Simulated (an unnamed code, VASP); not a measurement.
Al2O3 in VASP and in the unnamed code

File INCAR:

```
SYSTEM = Al2O3
  PREC = Accurate
  ENCUT = 600
  EDIFF = 1E-6
  ISMEAR = 0
  SIGMA = 0.05
  LREAL = .False.
  LASPH = .True.
  NELM = 120
  ALGO = Normal
  ISIF = 2
  LWAVE = .False.
  LCHARG = .False.
  GGA = PE
  NBANDS = 35
  GGA_COMPAT = .False.
```

KPOINTS

```
Automatic mesh
0
Gamma
  6 6 6
  0 0 0
```

POSCAR

```
Al2O3
1.0
    2.4043544273      1.2787926052      4.3397789590
   -2.4043544273      1.2787926052      4.3397789590
    0.0000000000     -2.8856714223      4.4438905597
Al O
4 6
Direct
    0.8521479317      0.8521479317      0.8521479317
    0.6478520683      0.6478520683      0.6478520683
    0.1478520683      0.1478520683      0.1478520683
    0.3521479317      0.3521479317      0.3521479317
    0.0561765926      0.4438234074      0.7500000000
    0.7500000000      0.0561765926      0.4438234074
    0.4438234074      0.7500000000      0.0561765926
    0.9438234074      0.5561765926      0.2500000000
    0.2500000000      0.9438234074      0.5561765926
    0.5561765926      0.2500000000      0.9438234074
```

Input for the unnamed code:

```yaml
crystal:
  lattice:
    - [2.4043544273, 1.2787926052, 4.339778959]
    - [-2.4043544273, 1.2787926052, 4.339778959]
    - [0.0, -2.8856714223, 4.4438905597]
  atoms:
    - { symbol: Al, position: [0.8521479317, 0.8521479317, 0.8521479317] }
    - { symbol: Al, position: [0.6478520683, 0.6478520683, 0.6478520683] }
    - { symbol: Al, position: [0.1478520683, 0.1478520683, 0.1478520683] }
    - { symbol: Al, position: [0.3521479317, 0.3521479317, 0.3521479317] }
    - { symbol: O, position: [0.0561765926, 0.4438234074, 0.75] }
    - { symbol: O, position: [0.75, 0.0561765926, 0.4438234074] }
    - { symbol: O, position: [0.4438234074, 0.75, 0.0561765926] }
    - { symbol: O, position: [0.9438234074, 0.5561765926, 0.25] }
    - { symbol: O, position: [0.25, 0.9438234074, 0.5561765926] }
    - { symbol: O, position: [0.5561765926, 0.25, 0.9438234074] }
basis:
  ecutwfc: 420
kpoints:
  mp_grid: { grid: [6, 6, 6] }
hamiltonian:
  xc: pbe
scf:
  occupations: { method: gaussian, width: 0.05 }
output:
  forces: true
  stress: true
  eigenvalues: true
```

Change from the starting cell: strain -0.0500 x Voigt [0, 0, 0, 1, 0, 0], atoms carried along.

Alike in both runs: task single point; functional PBE; k mesh 6 × 6 × 6; occupations gaussian, width 0.05 eV; no spin polarisation.

```csv
,VASP,unnamed code
version,VASP 6.6.1,unnamed code
potentials or method,"VASP PAW PBE potentials, release 64 (Al, O)","scalar-relativistic, plane waves, PAW"
plane-wave cutoff (eV),600,420
valence electrons in the cell,48,48
```

VASP gave:

```
gap on the k mesh at the Fermi level (eV)                     : 5.80
least direct gap on the mesh (eV)                             : 5.80
pressure (GPa)                                                : 0.2
traceless stress, the component that is largest in VASP (GPa) : 7.37
rms of the force components (eV/Å)                            : 0.131
```

Q: Estimate the unnamed code's values.

A: gap on the k mesh at the Fermi level (eV): 5.80; least direct gap on the mesh (eV): 5.80; pressure (GPa): 0.7; traceless stress, the component that is largest in VASP (GPa): 7.33; rms of the force components (eV/Å): 0.130.

Atom by atom the forces differ by 0.002 eV/Å (rms over components). The functional is the same, so the differences come from potentials, cutoffs and numerics.

Cost of the runs:

- unnamed code: 2.7 s of wall time on 2 threads of an Intel Xeon 6975P-C (Granite Rapids), started by `dft run input.yaml --threads 2 --pin off --max-ram 5120MiB --backend cpu --events-out ev --progress --plain --runs-dir out`.

Each run was timed once on a host shared with other jobs, which can slow it. A time includes anything else that the run computed. The unnamed code was a development build.
